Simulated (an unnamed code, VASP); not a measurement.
**One calculation of Cd3Ni4P4, two programs**

```
Cd P Ni
1.0
    -3.58851    3.58851    3.58851
     3.58851   -3.58851    3.58851
     3.58851    3.58851   -3.58851
Cd P Ni
3 4 4
Direct
  0.00000 0.50000 0.50000
  0.50000 0.00000 0.50000
  0.50000 0.50000 0.00000
  0.58000 0.58000 0.58000
  0.42000 0.00000 0.00000
  0.00000 0.00000 0.42000
  0.00000 0.42000 0.00000
  0.24000 0.24000 0.24000
  0.76000 0.00000 0.00000
  0.00000 0.00000 0.76000
  0.00000 0.76000 0.00000
```

Alike in both runs: task single point; functional r2SCAN; k mesh 7 × 7 × 7; no spin polarisation.

```csv
,VASP,unnamed code
version,VASP 6.6.1,unnamed code
potentials or method,"VASP PAW PBE potentials, release 64 (Cd, P, Ni)",PAW plane waves
plane-wave cutoff (eV),520,500
occupations,"fermi-dirac, width 0.1 eV",fermi-dirac
valence electrons in the cell,96,152
```

|  | VASP | unnamed code | unnamed code less VASP |
| --- | --- | --- | --- |
| pressure (GPa) | -6.7 | -6.9 | -0.25 |
| rms of the force components (eV/Å) | 0.843 | 0.840 | -0.0033 |

VASP's potentials were made for PBE, not for r2SCAN. Atom by atom the forces differ by 0.004 eV/Å (rms over components). VASP's potentials hold 96 valence electrons a cell and the unnamed code's 152, so a difference there can come from the potentials and not from the codes.

Run times:

- unnamed code: 5.8 min of wall time on 1 thread of an Arm Neoverse V1, started by `dft run input.yaml --threads 1 --pin off --max-ram 2560MiB --backend cpu --events-out ev --progress --plain --runs-dir out`.

Each time is that of a single run on a host shared with other jobs, which can slow it. A run may also have computed things that aren't shown. The unnamed code was a development build.
